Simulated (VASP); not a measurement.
Zn: relaxation of cell and atoms with PBEsol

Crystal: Zn.

```xyz
1
Lattice="2.2278 0.0000 0.0000 0.0000 2.2278 0.0000 0.0000 0.0000 2.2278" Properties=species:S:1:pos:R:3 pbc="T T T"
Zn    0.0000    0.0000    0.0000
```

This isn't the form of Zn at room conditions, which is hcp.

| Property | Result |
| --- | --- |
| Program | VASP 6.6.1 |
| Task | relaxation of cell and atoms |
| Functional | PBEsol |
| Potentials or basis | VASP PAW PBE potentials, release 64 (Zn) |
| Cutoff | 500 eV |
| k mesh | 17 × 17 × 17 |
| Occupations | fermi-dirac, width 0.1 eV |
| Spin | no spin polarisation |
| Target pressure | 74 GPa |
| Dipole correction | no |
| Further INCAR settings | ALGO = Normal; EDIFF = 1e-07; IBRION = 2; EDIFFG = -0.005; NSW = 32; ISIF = 3 |

```yaml
Relaxed_volume: 11.11 Å³/atom
Relaxed_cell: a = 2.231 Å, b = 2.231 Å, c = 2.231 Å, α = 90.00°, β = 90.00°, γ = 90.00°
Space_group_after_relaxing_to_0.1_Å: Pm-3m (No. 221)
Energy_change_on_relaxing_the_run_minimises_the_enthalpy: -24.4 meV/atom
Ionic_steps: 3
Pressure_after_relaxing: 74.0 GPa
Band_gap_on_the_k_mesh: zero (bands 6 and 7 overlap by 9.16 eV)
```

The path:
```tsv
step	energy change (eV)	largest force (eV/Å)	pressure (GPa)	volume (Å³)
1	0.0000	0.0000	75.69	11.06
2	-0.0852	0.0000	69.78	11.24
3	-0.0244	0.0000	74.02	11.11
```

Final structure:
```cif
data_structure
_symmetry_space_group_name_H-M 'P 1'
_symmetry_Int_Tables_number 1
_cell_length_a 2.2313
_cell_length_b 2.2313
_cell_length_c 2.2313
_cell_angle_alpha 90.000
_cell_angle_beta 90.000
_cell_angle_gamma 90.000
_cell_volume 11.11
loop_
_atom_site_label
_atom_site_type_symbol
_atom_site_fract_x
_atom_site_fract_y
_atom_site_fract_z
_atom_site_occupancy
Zn1 Zn 0.00000 0.00000 0.00000 1
```

Levels at points of the mesh, in eV from the Fermi level:
```csv
k point,band 2,band 3,band 4,band 5,band 6,band 7,band 8,band 9,band 10
"(0.00, 0.00, 0.00)",-10.26,-10.26,-7.54,-7.54,-7.54,16.71,16.71,16.71,20.19
```

Run time: 17 s on 1 thread of Intel(R) Xeon(R) Processor (Emerald Rapids), on a shared host, peak memory 0.13 GiB.

Caveat: the cell is relaxed towards a set pressure, so the run minimises the enthalpy, not the energy; the PAW data sets were made with another functional, which shifts forces and pressure a little.
